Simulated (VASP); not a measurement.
# Be2ZnSe3 (I-4m2) in VASP: a series of runs

The runs below take Be2ZnSe3 through single point, with PBE.

Everything below comes from runs of VASP 6.6.1. Logs are shortened: lines on timing, memory, paths and dates and some standing lists are left out, and cuts for length are marked.

## Step 1: The cell of the first run

Symmetry: I-4m2, No. 119, tetragonal system. The conventional cell has a = 3.773 Å, b = 3.773 Å, c = 16.007 Å, α = 90.00°, β = 90.00°, γ = 90.00°. Within 3.1 Å of Be (site symmetry 2mm) lie 4 Se at 2.31 Å. Within 3.1 Å of Zn (site symmetry -4m2) lie 4 Se at 2.31 Å. Se (site symmetry 2mm) has 2 Zn at 2.31 Å and 2 Be at 2.31 Å within 3.1 Å. Se (site symmetry -4m2) has 4 Be at 2.31 Å within 3.1 Å.

## Step 2: Single point, PBE

Input file INCAR:

```
PREC     = Accurate       # precision mode
ENCUT    = 520            # plane-wave cutoff, eV
EDIFF    = 1E-7           # SCF threshold, eV
ISMEAR   = 0              # smearing method
SIGMA    = 0.1            # smearing width, eV
LREAL    = F              # projectors in reciprocal space
LASPH    = T              # aspherical terms in the spheres
NELM     = 100            # most SCF steps
ALGO     = Normal         # electronic algorithm
ISIF     = 2              # what is computed and relaxed
LWAVE    = F              # write WAVECAR
LCHARG   = F              # write CHGCAR
GGA      = PE             # functional
NBANDS   = 26             # bands
```

Input file KPOINTS:

```
Automatic mesh
0
Gamma
  6 6 6
```

Input file POSCAR:

```
Be2ZnSe3
1.0
   -1.8863858900      1.8863858900      8.0032575100
    1.8863858900     -1.8863858900      8.0032575100
    1.8863858900      1.8863858900     -8.0032575100
Be Zn Se
2 1 3
Direct
    0.8333333300      0.8333333300      0.0000000000
    0.1666666700      0.1666666700      0.0000000000
    0.5000000000      0.5000000000      0.0000000000
    0.4166666700      0.9166666700      0.5000000000
    0.0833333300      0.5833333300      0.5000000000
    0.7500000000      0.2500000000      0.5000000000
```

Potentials or basis: VASP PAW PBE potentials, release 64 (Be, Zn, Se).

Launch:

```sh
> cat potpaw_PBE.64/Be/POTCAR potpaw_PBE.64/Zn/POTCAR potpaw_PBE.64/Se/POTCAR > POTCAR
> mpirun -np 1 vasp_std > vasp.out
```

OUTCAR:

```text
PREC = Accurate
   ENCUT = 520
   EDIFF = 1E-7
   ISMEAR = 0
   LREAL = F
   LASPH = T
   NELM = 100
   ISIF = 2
   GGA = PE

 ion  position               nearest neighbor table
   1  0.833  0.833  0.000-   6 2.31   6 2.31   4 2.31   4 2.31
   2  0.167  0.167  0.000-   6 2.31   6 2.31   5 2.31   5 2.31
   3  0.500  0.500  0.000-   5 2.31   4 2.31   5 2.31   4 2.31
   4  0.417  0.917  0.500-   3 2.31   3 2.31   1 2.31   1 2.31
   5  0.083  0.583  0.500-   3 2.31   3 2.31   2 2.31   2 2.31
   6  0.750  0.250  0.500-   1 2.31   2 2.31   1 2.31   2 2.31

  LATTYP: Found a body centered tetragonal cell.
 ALAT       =     3.7727717800
 C/A-ratio  =     4.2426406773

  Lattice vectors:

 A1 = (  -1.8863858900,   1.8863858900,   8.0032575100)
 A2 = (   1.8863858900,  -1.8863858900,   8.0032575100)
 A3 = (   1.8863858900,   1.8863858900,  -8.0032575100)

Analysis of symmetry for initial positions (statically):
=====================================================================
 Subroutine PRICEL returns:
 Original cell was already a primitive cell.

 Routine SETGRP: Setting up the symmetry group for a
 body centered tetragonal supercell.

 Subroutine GETGRP returns: Found  8 space group operations
 (whereof  8 operations were pure point group operations)
 out of a pool of 16 trial point group operations.

The static configuration has the point symmetry D_2d.

Analysis of symmetry for dynamics (positions and initial velocities):
=====================================================================
 Subroutine PRICEL returns:
 Original cell was already a primitive cell.

 Routine SETGRP: Setting up the symmetry group for a
 body centered tetragonal supercell.

 Subroutine GETGRP returns: Found  8 space group operations
 (whereof  8 operations were pure point group operations)
 out of a pool of 16 trial point group operations.

The dynamic configuration has the point symmetry D_2d.

 Subroutine INISYM returns: Found  8 space group operations
 (whereof  8 operations are pure point group operations),
 and found     1 'primitive' translations

----------------------------------------------------------------------------------------

                                     Primitive cell

  volume of cell :     113.9168

  direct lattice vectors                    reciprocal lattice vectors
    -1.886385890  1.886385890  8.003257510     0.000000000  0.265057114  0.062474561
     1.886385890 -1.886385890  8.003257510     0.265057114  0.000000000  0.062474561
     1.886385890  1.886385890 -8.003257510     0.265057114  0.265057114  0.000000000

  length of vectors
     8.436174146  8.436174146  8.436174146     0.272320298  0.272320298  0.374847366

  position of ions in fractional coordinates (direct lattice)
     0.833333330  0.833333330  0.000000000
     0.166666670  0.166666670  0.000000000
     0.500000000  0.500000000  0.000000000
     0.416666670  0.916666670  0.500000000
     0.083333330  0.583333330  0.500000000
     0.750000000  0.250000000  0.500000000

  ion indices of the primitive-cell ions
   primitive index   ion index
                 1           1
                 2           2
                 3           3
                 4           4
                 5           5
                 6           6

----------------------------------------------------------------------------------------

 KPOINTS: Automatic mesh

Automatic generation of k-mesh.
 Grid dimensions read from file:
 generate k-points for:    6    6    6

 Generating k-lattice:

  Cartesian coordinates                     Fractional coordinates (reciprocal lattice)
     0.000000000  0.044176186  0.010412427     0.166666667  0.000000000 -0.000000000
     0.044176186  0.000000000  0.010412427     0.000000000  0.166666667 -0.000000000
     0.044176186  0.044176186  0.000000000     0.000000000  0.000000000  0.166666667

  Length of vectors
     0.045386716  0.045386716  0.062474561

  Shift w.r.t. Gamma in fractional coordinates (k-lattice)
     0.000000000  0.000000000  0.000000000

 Subroutine IBZKPT returns following result:
 ===========================================

 Found     30 irreducible k-points:

 Following reciprocal coordinates:
            Coordinates               Weight
  0.000000  0.000000  0.000000      1.000000
  0.166667  0.000000  0.000000      8.000000
  0.333333  0.000000  0.000000      8.000000
  0.500000 -0.000000  0.000000      4.000000
  0.166667  0.166667  0.000000      8.000000
  0.333333  0.166667  0.000000     16.000000
[... 16 lines left out ...]
 -0.333333 -0.333333  0.166667      8.000000
 -0.166667 -0.333333  0.166667      8.000000
 [... further k-points ...]
   k-points           NKPTS =     30   k-points in BZ     NKDIM =     30   number of bands    NBANDS=     26
   number of dos      NEDOS =    301   number of ions     NIONS =      6
   total plane-waves  NPLWV = 262144
   dimension x,y,z NGX =    64 NGY =   64 NGZ =   64
[... 72 lines left out ...]
      2      -9.9779      2.00000
      3      -9.7925      2.00000
      4      -4.0437      2.00000
      5      -4.0437      2.00000
      6      -4.0317      2.00000
[... 18 lines left out ...]
     25       7.9637      0.00000
     26      11.4419      0.00000

 k-point     2 :       0.1667    0.0000    0.0000
  band No.  band energies     occupation
      1     -10.8208      2.00000
      2      -9.9722      2.00000
      3      -9.6792      2.00000
      4      -4.0590      2.00000
      5      -4.0355      2.00000
      6      -3.9403      2.00000
[... 18 lines left out ...]
     25       8.8184      0.00000
     26      10.0371      0.00000

 k-point     3 :       0.3333    0.0000    0.0000
  band No.  band energies     occupation
      1     -10.4045      2.00000
      2      -9.9110      2.00000
      3      -9.5637      2.00000
      4      -4.0302      2.00000
      5      -4.0189      2.00000
      6      -3.8073      2.00000
[... 18 lines left out ...]
     25       9.4893      0.00000
     26      10.0560      0.00000

 k-point     4 :       0.5000   -0.0000    0.0000
  band No.  band energies     occupation
      1     -10.0216      2.00000
      2      -9.9517      2.00000
      3      -9.5952      2.00000
      4      -4.0105      2.00000
      5      -3.9920      2.00000
      6      -3.7388      2.00000
[... 18 lines left out ...]
     25       9.0836      0.00000
     26      10.0684      0.00000

 k-point     5 :       0.1667    0.1667    0.0000
  band No.  band energies     occupation
      1     -10.6526      2.00000
      2      -9.9812      2.00000
      3      -9.5586      2.00000
      4      -4.0483      2.00000
      5      -4.0364      2.00000
      6      -3.8551      2.00000
[... 18 lines left out ...]
     25       9.2442      0.00000
     26       9.4212      0.00000

 k-point     6 :       0.3333    0.1667    0.0000
  band No.  band energies     occupation
      1     -10.2562      2.00000
      2      -9.8726      2.00000
      3      -9.4739      2.00000
      4      -4.0262      2.00000
      5      -3.9991      2.00000
      6      -3.8009      2.00000
[... 427 lines left out ...]
 k-point    21 :      -0.3333    0.5000    0.1667
  band No.  band energies     occupation
      1     -10.2135      2.00000
      2      -9.9465      2.00000
      3      -9.4450      2.00000
      4      -4.0363      2.00000
      5      -4.0007      2.00000
      6      -3.8038      2.00000
[... 18 lines left out ...]
     25       9.7011      0.00000
     26      10.0625      0.00000

 k-point    22 :      -0.1667    0.5000    0.1667
  band No.  band energies     occupation
      1     -10.3578      2.00000
      2     -10.0084      2.00000
      3      -9.5160      2.00000
      4      -4.0450      2.00000
      5      -4.0188      2.00000
      6      -3.8129      2.00000
[... 18 lines left out ...]
     25      10.1498      0.00000
     26      10.7049      0.00000

 k-point    23 :      -0.3333   -0.3333    0.1667
  band No.  band energies     occupation
      1     -10.5871      2.00000
      2     -10.1452      2.00000
      3      -9.4560      2.00000
      4      -4.0569      2.00000
      5      -4.0353      2.00000
      6      -3.8346      2.00000
[... 18 lines left out ...]
     25       9.3377      0.00000
     26       9.6625      0.00000

 k-point    24 :      -0.1667   -0.3333    0.1667
  band No.  band energies     occupation
      1     -10.7682      2.00000
      2     -10.1613      2.00000
      3      -9.5359      2.00000
      4      -4.0629      2.00000
      5      -4.0352      2.00000
      6      -3.9171      2.00000
[... 18 lines left out ...]
     25       8.9396      0.00000
     26       9.7381      0.00000

 [... further k-points ...]

------------------------ aborting loop because EDIFF is reached ----------------------------------------

  FORCE on cell =-STRESS in cart. coord.  units (eV):
  Direction    XX          YY          ZZ          XY          YZ          ZX
  --------------------------------------------------------------------------------------
  -------------------------------------------------------------------------------------
  Total        2.1794122      2.1794122      2.1215129      0.0000000      0.0000000     -0.0000000
  in kB       30.6522316     30.6522316     29.8379093      0.0000000      0.0000000     -0.0000000
  external PRESSURE =      30.3807908 kB  Pullay stress =       0.0000000 kB

 VOLUME and BASIS-vectors are now :
 -----------------------------------------------------------------------------
  energy-cutoff  :      520.00
  volume of cell :      113.92
      direct lattice vectors                 reciprocal lattice vectors
    -1.886385890  1.886385890  8.003257510     0.000000000  0.265057114  0.062474561
     1.886385890 -1.886385890  8.003257510     0.265057114  0.000000000  0.062474561
     1.886385890  1.886385890 -8.003257510     0.265057114  0.265057114  0.000000000

 POSITION                                       TOTAL-FORCE (eV/Angst)
 -----------------------------------------------------------------------------------
      0.00000      0.00000     13.33876        -0.000000      0.000000     -0.057175
      0.00000      0.00000      2.66775        -0.000000      0.000000      0.057175
      0.00000      0.00000      8.00326        -0.000000      0.000000      0.000000
      1.88639      0.00000      6.66938         0.000000     -0.000000     -2.141050
      1.88639     -0.00000      1.33388         0.000000     -0.000000      2.141050
     -0.00000      1.88639      4.00163        -0.000000      0.000000      0.000000
 -----------------------------------------------------------------------------------
    total drift:                                0.000001     -0.000001      0.000000

  FREE ENERGIE OF THE ION-ELECTRON SYSTEM (eV)
  ---------------------------------------------------
  free  energy   TOTEN  =       -23.1553871550 eV

  energy  without entropy=      -23.1553871550  energy(sigma->0) =      -23.15538716
```

It took 4.5 min on 1 thread of AMD EPYC 9R45 (Zen 5), shared host; peak memory 0.52 GiB.

What came out:

| Property | Result |
| --- | --- |
| Free energy | -23.1554 eV |
| Pressure | 3.0 GPa |
| Largest force | 2.141 eV/Å |
| Band gap on the k mesh | 2.65 eV (least direct gap 2.98 eV) |

Forces on the atoms (eV/Å):
```
Be   0.000  0.000 -0.057
Be   0.000  0.000  0.057
Zn   0.000  0.000  0.000
Se   0.000  0.000 -2.141
Se   0.000  0.000  2.141
Se   0.000  0.000  0.000
```

Stress tensor (GPa, compression positive):
```
3.07 0.00 0.00
0.00 3.07 0.00
0.00 0.00 2.98
```

Caveat: the cell stands under pressure; forces of over 1 eV/Å act on the atoms, so gaps and moduli don't describe the material at rest. A k mesh can miss the band edges.

## Step 3: Single point, PBE

This run uses another cell than the first one, of 19.32 Å³/atom.

Input file INCAR:

```
SYSTEM = Be2ZnSe3
ALGO     = Normal         ! electronic algorithm
EDIFF    = 1E-6           ! SCF threshold, eV
ENCUT    = 520            ! plane-wave cutoff, eV
GGA      = PE             ! functional
ISIF     = 2              ! what is computed and relaxed
ISMEAR   = 0              ! smearing method
LASPH    = .TRUE.         ! aspherical terms in the spheres
LCHARG   = .FALSE.        ! write CHGCAR
LREAL    = .FALSE.        ! projectors in reciprocal space
LWAVE    = .FALSE.        ! write WAVECAR
NBANDS   = 26             ! bands
NELM     = 100            ! most SCF steps
PREC     = Accurate       ! precision mode
SIGMA    = 0.1            ! smearing width, eV
```

Input file KPOINTS:

```
k-points
0
G
  6 6 6
  0 0 0
```

Input file POSCAR:

```
Be2ZnSe3
1.0
   -1.8898813713      1.8898813713      8.1134845490
    1.8898813713     -1.8898813713      8.1134845490
    1.8898813713      1.8898813713     -8.1134845490
Be Zn Se
2 1 3
Direct
    0.8279426090      0.8279426090      0.0000000000
    0.1720573910      0.1720573910      0.0000000000
    0.5000000000      0.5000000000      0.0000000000
    0.4044921057      0.9044921057      0.5000000000
    0.0955078943      0.5955078943      0.5000000000
    0.7500000000      0.2500000000      0.5000000000
```

Potentials or basis: VASP PAW PBE potentials, release 64 (Be, Zn, Se).

Launch:

```sh
> cat potpaw_PBE.64/Be/POTCAR potpaw_PBE.64/Zn/POTCAR potpaw_PBE.64/Se/POTCAR > POTCAR
> mpirun -np 1 vasp_std > vasp.out
```

Wall time 4.7 min (1 thread of AMD EPYC 9R45 (Zen 5), shared host); peak memory 0.55 GiB.

It converged, with:

```
Free energy            : -23.5834 eV
Pressure               : 0.1 GPa
Largest force          : 0.014 eV/Å
Band gap on the k mesh : 2.64 eV (least direct gap 2.66 eV)
```

Forces in eV/Å, atoms in the order of the input:
```
Be   0.000  0.000  0.005
Be   0.000  0.000 -0.005
Zn   0.000  0.000  0.000
Se   0.000  0.000 -0.014
Se   0.000  0.000  0.014
Se   0.000  0.000  0.000
```

Stress tensor (GPa, compression positive):
```
0.08 0.00 0.00
0.00 0.08 0.00
0.00 0.00 0.22
```

Levels at points of the mesh, in eV from the valence-band top:
```csv
k point,band 13,band 14,band 15,band 16,band 17,band 18,band 19,band 20,band 21,band 22
"(0.00, 0.00, 0.00)",-1.82,-1.82,-0.25,0.00,0.00,2.66,2.92,3.48,4.35,4.83
"(0.50, 0.00, 0.00)",-2.27,-1.47,-1.46,-1.07,-0.46,3.27,4.34,4.50,5.44,5.91
"(0.50, 0.50, 0.00)",-3.09,-2.99,-2.88,-2.46,-2.44,2.69,3.47,4.41,4.45,5.32
"(0.50, 0.50, 0.50)",-1.79,-1.23,-1.23,-0.51,-0.51,2.64,3.75,4.03,4.40,4.67
```

## Step 4: Single point, PBE

This run uses another cell than the first one, of 19.30 Å³/atom.

Input file INCAR:

```
SYSTEM = Be2ZnSe3
  ALGO = Normal
  EDIFF = 1E-6
  ENCUT = 520
  GGA = PE
  ISIF = 2
  ISMEAR = 0
  LASPH = .TRUE.
  LCHARG = .FALSE.
  LREAL = .FALSE.
  LWAVE = .FALSE.
  NBANDS = 26
  NELM = 100
  PREC = Accurate
  SIGMA = 0.02
```

Input file KPOINTS:

```
k-points
0
G
  8 8 8
  0 0 0
```

Input file POSCAR:

```
Be2ZnSe3
1.0
   -1.8871845406      1.8871845406      8.1287059405
    1.8871845406     -1.8871845406      8.1287059405
    1.8871845406      1.8871845406     -8.1287059405
Be Zn Se
2 1 3
Direct
    0.8279989960      0.8279989960      0.0000000000
    0.1720010040      0.1720010040      0.0000000000
    0.5000000000      0.5000000000      0.0000000000
    0.4045472051      0.9045472051      0.5000000000
    0.0954527949      0.5954527949      0.5000000000
    0.7500000000      0.2500000000      0.5000000000
```

Launch:

```sh
> cat potpaw_PBE.64/Be/POTCAR potpaw_PBE.64/Zn/POTCAR potpaw_PBE.64/Se/POTCAR > POTCAR
> mpirun -np 1 vasp_std > vasp.out
```

It took 8 min on 1 thread of AMD EPYC 9R45 (Zen 5), shared host; peak memory 0.6 GiB.

Results (log left out):

```yaml
Free_energy: -23.5873 eV
Pressure: 0.2 GPa
Largest_force: 0.019 eV/Å
Band_gap_on_the_k_mesh: 2.64 eV (least direct gap 2.67 eV)
```

Forces on the atoms (eV/Å):
```
Be   0.000  0.000  0.000
Be   0.000  0.000  0.000
Zn   0.000  0.000  0.000
Se   0.000  0.000 -0.019
Se   0.000  0.000  0.019
Se   0.000  0.000  0.000
```

Levels at points of the mesh, in eV from the valence-band top:
```
           k point  band 13  band 14  band 15  band 16  band 17  band 18  band 19  band 20  band 21  band 22
(0.00, 0.00, 0.00)    -1.82    -1.82    -0.26     0.00     0.00     2.67     2.92     3.48     4.36     4.84
(0.50, 0.00, 0.00)    -2.29    -1.46    -1.45    -1.09    -0.46     3.26     4.35     4.51     5.42     5.91
(0.50, 0.50, 0.00)    -3.10    -2.99    -2.88    -2.47    -2.45     2.68     3.45     4.39     4.43     5.30
(0.50, 0.50, 0.50)    -1.80    -1.23    -1.23    -0.51    -0.51     2.64     3.76     4.04     4.41     4.67
```

A k mesh can miss the band edges.

## Step 5: Summary

| cell | k mesh | smearing | gap on the mesh (eV) | pressure (GPa) | largest force (eV/Å) |
| --- | --- | --- | --- | --- | --- |
| a = 8.436 Å, angles 154.2, 154.2, 36.9°, 6 atoms, atomic positions A | 6 × 6 × 6 | gaussian 0.1 eV | 2.65 | 3.0 | 2.14 |
| a = 8.542 Å, angles 154.4, 154.4, 36.5°, 6 atoms, atomic positions B | 6 × 6 × 6 | gaussian 0.1 eV | 2.64 | 0.1 | 0.01 |
| a = 8.556 Å, angles 154.5, 154.5, 36.4°, 6 atoms, atomic positions C | 8 × 8 × 8 | gaussian 0.02 eV | 2.64 | 0.2 | 0.02 |

Alike in all rows: task single point; level PBE; potentials or basis VASP PAW PBE potentials, release 64 (Be, Zn, Se); no spin polarisation; cutoff (eV) 520.

Caveats: the cell stands under pressure (at least some runs); forces of over 1 eV/Å act on the atoms, so gaps and moduli don't describe the material at rest (at least some runs).

Absolute energies hang on the potentials; compare differences alone.
